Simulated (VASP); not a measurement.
# BaZrO3 (Pm-3m) in VASP: further runs, part 2 of 2

VASP 6.6.1. The steps go on from the part before.

### Step 3. Single point, PBE, non-collinear spin, zero start, spin-orbit coupling

Contents of INCAR:

```
SYSTEM = BaZrO3
PREC = Accurate
ENCUT = 520
EDIFF = 1E-7
ISMEAR = 0
SIGMA = 0.05
LREAL = .False.
LASPH = .True.
NELM = 150
ALGO = Normal
ISIF = 2
LWAVE = .False.
LCHARG = .False.
LNONCOLLINEAR = .True.
MAGMOM = 0 0 0 0 0 0 0 0 0 0 0 0 0 0 0
LORBIT = 11
LSORBIT = .True.
GGA_COMPAT = .False.
LORBMOM = .True.
LMAXMIX = 4
GGA = PE
NBANDS = 55
```

Contents of KPOINTS:

```
regular mesh
0
Gamma
  6 6 6
  0 0 0
```

Contents of POSCAR:

```
BaZrO3
1.0
    4.2283953459      0.0000000000      0.0000000000
    0.0000000000      4.2283953459      0.0000000000
    0.0000000000      0.0000000000      4.2283953459
Ba Zr O
1 1 3
Direct
    0.0000000000      0.0000000000      0.0000000000
    0.5000000000      0.5000000000      0.5000000000
    0.0000000000      0.5000000000      0.5000000000
    0.5000000000      0.5000000000      0.0000000000
    0.5000000000      0.0000000000      0.5000000000
```

Potentials or basis: VASP PAW PBE potentials, release 64 (Ba_sv, Zr_sv, O).

On the command line:

```bash
> cat potpaw_PBE.64/Ba_sv/POTCAR potpaw_PBE.64/Zr_sv/POTCAR potpaw_PBE.64/O/POTCAR > POTCAR
> mpirun -np 1 vasp_ncl > vasp.out
```

OUTCAR:

```text
SYSTEM = BaZrO3
   PREC = Accurate
   ENCUT = 520
   EDIFF = 1E-7
   ISMEAR = 0
   LREAL = .False.
   LASPH = .True.
   NELM = 150
   ISIF = 2
   LNONCOLLINEAR = .True.
   LORBIT = 11
   LSORBIT = .True.
   GGA = PE

 ion  position               nearest neighbor table
   1  0.000  0.000  0.000-   3 2.99   4 2.99   5 2.99   3 2.99   5 2.99   3 2.99   4 2.99   3 2.99
                             4 2.99   5 2.99   5 2.99   4 2.99   2 3.66   2 3.66   2 3.66   2 3.66
   2  0.500  0.500  0.500-   3 2.11   4 2.11   5 2.11   4 2.11   5 2.11   3 2.11   1 3.66   1 3.66
                             1 3.66   1 3.66   1 3.66   1 3.66   1 3.66   1 3.66
   3  0.000  0.500  0.500-   2 2.11   2 2.11   1 2.99   1 2.99   1 2.99   1 2.99
   4  0.500  0.500  0.000-   2 2.11   2 2.11   1 2.99   1 2.99   1 2.99   1 2.99
   5  0.500  0.000  0.500-   2 2.11   2 2.11   1 2.99   1 2.99   1 2.99   1 2.99

  LATTYP: Found a simple cubic cell.
 ALAT       =     4.2283953459

  Lattice vectors:

 A1 = (   4.2283953459,   0.0000000000,   0.0000000000)
 A2 = (   0.0000000000,   4.2283953459,   0.0000000000)
 A3 = (   0.0000000000,   0.0000000000,   4.2283953459)

Analysis of symmetry for initial positions (statically):
=====================================================================
 Subroutine PRICEL returns:
 Original cell was already a primitive cell.

 Routine SETGRP: Setting up the symmetry group for a
 simple cubic supercell.

 Subroutine GETGRP returns: Found 48 space group operations
 (whereof 48 operations were pure point group operations)
 out of a pool of 48 trial point group operations.

The static configuration has the point symmetry O_h .

Analysis of symmetry for dynamics (positions and initial velocities):
=====================================================================
 Subroutine PRICEL returns:
 Original cell was already a primitive cell.

 Routine SETGRP: Setting up the symmetry group for a
 simple cubic supercell.

 Subroutine GETGRP returns: Found 48 space group operations
 (whereof 48 operations were pure point group operations)
 out of a pool of 48 trial point group operations.

The dynamic configuration has the point symmetry O_h .

[... 1332 lines left out ...]
 orbital moment (z)

 # of ion     p       d       tot
 ----------------------------------------
  1        -0.000   0.000  -0.000
  2         0.000   0.000   0.000
  3         0.000   0.000   0.000
  4         0.000   0.000   0.000
  5         0.000   0.000   0.000
 ----------------------------------------
           -0.000   0.000   0.000

 Spin-Orbit-Coupling matrix elements

 Ion:    1  E_soc:     -0.3844913
 l=   1
     0.0000000    -0.0639436    -0.0639436
    -0.0639436     0.0000000    -0.0639436
    -0.0639436    -0.0639436     0.0000000
 l=   2
     0.0000000    -0.0000313     0.0000000    -0.0000313    -0.0001070
    -0.0000313     0.0000000    -0.0000802    -0.0000313    -0.0000267
     0.0000000    -0.0000802     0.0000000    -0.0000802     0.0000000
    -0.0000313    -0.0000313    -0.0000802     0.0000000    -0.0000267
    -0.0001070    -0.0000267     0.0000000    -0.0000267     0.0000000
 l=   3
     0.0000000     0.0000000     0.0000000     0.0000000     0.0000000     0.0000000     0.0000000
     0.0000000     0.0000000     0.0000000     0.0000000     0.0000000     0.0000000     0.0000000
     0.0000000     0.0000000     0.0000000     0.0000000     0.0000000     0.0000000     0.0000000
     0.0000000     0.0000000     0.0000000     0.0000000     0.0000000     0.0000000     0.0000000
[... 69 lines left out ...]
 l=   2
     0.0000000     0.0000000     0.0000000     0.0000000     0.0000000
     0.0000000     0.0000000     0.0000000     0.0000000     0.0000000
     0.0000000     0.0000000     0.0000000     0.0000000     0.0000000
     0.0000000     0.0000000     0.0000000     0.0000000     0.0000000
     0.0000000     0.0000000     0.0000000     0.0000000     0.0000000
 l=   3
     0.0000000     0.0000000     0.0000000     0.0000000     0.0000000     0.0000000     0.0000000
     0.0000000     0.0000000     0.0000000     0.0000000     0.0000000     0.0000000     0.0000000
     0.0000000     0.0000000     0.0000000     0.0000000     0.0000000     0.0000000     0.0000000
     0.0000000     0.0000000     0.0000000     0.0000000     0.0000000     0.0000000     0.0000000
     0.0000000     0.0000000     0.0000000     0.0000000     0.0000000     0.0000000     0.0000000
     0.0000000     0.0000000     0.0000000     0.0000000     0.0000000     0.0000000     0.0000000
     0.0000000     0.0000000     0.0000000     0.0000000     0.0000000     0.0000000     0.0000000

 total charge

# of ion       s       p       d       tot
------------------------------------------
    1        2.000   5.630   0.257   7.887
    2        2.193   6.078   1.397   9.667
    3        1.560   3.474   0.000   5.034
    4        1.560   3.474   0.000   5.034
    5        1.560   3.474   0.000   5.034
--------------------------------------------------
tot          8.874  22.129   1.654  32.657

 magnetization (x)

# of ion       s       p       d       tot
------------------------------------------
    1        0.000   0.000   0.000   0.000
    2        0.000   0.000  -0.000   0.000
    3       -0.000  -0.000   0.000  -0.000
    4       -0.000  -0.000   0.000  -0.000
    5        0.000   0.000   0.000   0.000
--------------------------------------------------
tot          0.000   0.000   0.000   0.000

 magnetization (y)

# of ion       s       p       d       tot
------------------------------------------
    1       -0.000   0.000   0.000   0.000
    2        0.000   0.000   0.000   0.000
    3       -0.000   0.000   0.000   0.000
    4        0.000   0.000   0.000   0.000
    5       -0.000   0.000   0.000  -0.000
--------------------------------------------------
tot          0.000   0.000   0.000   0.000

 magnetization (z)

# of ion       s       p       d       tot
------------------------------------------
    1       -0.000   0.000   0.000   0.000
    2        0.000   0.000   0.000   0.000
    3       -0.000   0.000   0.000   0.000
    4       -0.000   0.000   0.000  -0.000
    5        0.000  -0.000   0.000  -0.000
--------------------------------------------------
tot          0.000   0.000   0.000   0.000
```

OSZICAR:

```text
N       E                     dE             d eps       ncg     rms          rms(c)
DAV:   1     0.329753409227E+03    0.32975E+03   -0.21174E+04  2200   0.142E+03
DAV:   2    -0.226721958017E+02   -0.35243E+03   -0.33557E+03  2765   0.368E+02
DAV:   3    -0.482315964533E+02   -0.25559E+02   -0.25393E+02  3040   0.945E+01
DAV:   4    -0.495744889393E+02   -0.13429E+01   -0.13408E+01  3322   0.167E+01
DAV:   5    -0.496352853090E+02   -0.60796E-01   -0.60791E-01  2932   0.244E+00    0.288E+01
DAV:   6    -0.420330068233E+02    0.76023E+01   -0.36665E+01  2688   0.390E+01    0.125E+01
DAV:   7    -0.420007408175E+02    0.32266E-01   -0.31934E+00  3075   0.972E+00    0.761E+00
DAV:   8    -0.419849333892E+02    0.15807E-01   -0.38979E-01  2614   0.435E+00    0.735E-01
DAV:   9    -0.419812677969E+02    0.36656E-02   -0.64380E-02  2854   0.138E+00    0.534E-01
DAV:  10    -0.419829744732E+02   -0.17067E-02   -0.15213E-02  2715   0.993E-01    0.297E-01
DAV:  11    -0.419828393373E+02    0.13514E-03   -0.14000E-03  2645   0.277E-01    0.755E-02
DAV:  12    -0.419827957094E+02    0.43628E-04   -0.22909E-04  2948   0.101E-01    0.289E-02
DAV:  13    -0.419828364164E+02   -0.40707E-04   -0.96336E-05  2599   0.646E-02    0.332E-02
DAV:  14    -0.419828279507E+02    0.84657E-05   -0.38658E-05  2747   0.403E-02    0.559E-03
DAV:  15    -0.419828280462E+02   -0.95557E-07   -0.33749E-06  2975   0.116E-02    0.366E-03
DAV:  16    -0.419828279643E+02    0.81975E-07   -0.49779E-07  2731   0.503E-03
   1 F= -.41982828E+02 E0= -.41982828E+02  d E =-.158871E-23  mag=     0.0000    -0.0000    -0.0000
```

Wall time 84 s (1 thread of Intel Xeon 6975P-C (Granite Rapids), shared host); peak memory 0.4 GiB.

Results:

```yaml
Free_energy: -41.9828 eV
Pressure: 0.8 GPa
Net_moment: 0.00 μB per cell
Valence_electrons_inside_the_program's_atomic_spheres: Ba 7.89; Zr 9.67; O 5.03
```

Moments on the atoms (μB; x, y, z):
```
Ba  0.00 0.00 0.00
Zr  0.00 0.00 0.00
O   0.00 0.00 0.00
O   0.00 0.00 0.00
O   0.00 0.00 0.00
```

### Step 4. Single point, PBE, non-collinear spin, zero start, spin-orbit coupling (15.41 Å³/atom)

This run uses another cell than the first one, of 15.41 Å³/atom.

Contents of INCAR:

```
SYSTEM = BaZrO3
PREC = Accurate ; ENCUT = 520
EDIFF = 1E-6 ; ISMEAR = 0
SIGMA = 0.05 ; LREAL = .False.
LASPH = .True. ; NELM = 150
ALGO = Normal ; ISIF = 2
LWAVE = .False. ; LCHARG = .False.
MAGMOM = 0 0 0 0 0 0 0 0 0 0 0 0 0 0 0 ; LORBIT = 11
LSORBIT = .True. ; GGA_COMPAT = .False.
LORBMOM = .True. ; LMAXMIX = 4
GGA = PE ; NBANDS = 55
```

Contents of KPOINTS:

```
Automatic mesh
0
Gamma
  6 6 6
  0 0 0
```

POSCAR, as its differences from that of step 3:

```diff
@@ -2,5 +2,5 @@
 1.0
-    4.2283953459      0.0000000000      0.0000000000
-    0.0000000000      4.2283953459      0.0000000000
-    0.0000000000      0.0000000000      4.2283953459
+    4.2551702390      0.0000000000      0.0000000000
+    0.0000000000      4.2551702390      0.0000000000
+    0.0000000000      0.0000000000      4.2551702390
 Ba Zr O
```

On the command line:

```bash
> cat potpaw_PBE.64/Ba_sv/POTCAR potpaw_PBE.64/Zr_sv/POTCAR potpaw_PBE.64/O/POTCAR > POTCAR
> mpirun -np 1 vasp_ncl > vasp.out
```

Wall time 75 s (1 thread of Intel Xeon 6975P-C (Granite Rapids), shared host); peak memory 0.4 GiB.

Results (log left out):

```
Free energy                                           : -41.9789 eV
Pressure                                              : -2.0 GPa
Net moment                                            : 0.00 μB per cell
Valence electrons inside the program's atomic spheres : Ba 7.88; Zr 9.63; O 5.02
```

Moments on the atoms (μB; x, y, z):
```
Ba  0.00 0.00 0.00
Zr  0.00 0.00 0.00
O   0.00 0.00 0.00
O   0.00 0.00 0.00
O   0.00 0.00 0.00
```

### Step 5. The runs side by side

| level | cell | pressure (GPa) | moment (μB) |
| --- | --- | --- | --- |
| revPBE | a = 4.227 Å, 5 atoms | 3.4 | 0.00 |
| PBE | a = 4.228 Å, 5 atoms | 0.8 | 0.00 |
| PBE | a = 4.255 Å, 5 atoms | -2.0 | 0.00 |

Alike in all rows: task single point; potentials or basis VASP PAW PBE potentials, release 64 (Ba_sv, Zr_sv, O); spin non-collinear, zero start, SOC; k mesh 6 × 6 × 6; cutoff (eV) 520; smearing gaussian 0.05 eV.

Caveats: the cell stands under pressure (at least some runs); the PAW data sets were made with another functional, which shifts forces and pressure a little (at least some runs).

Absolute energies hang on the potentials; compare differences alone.
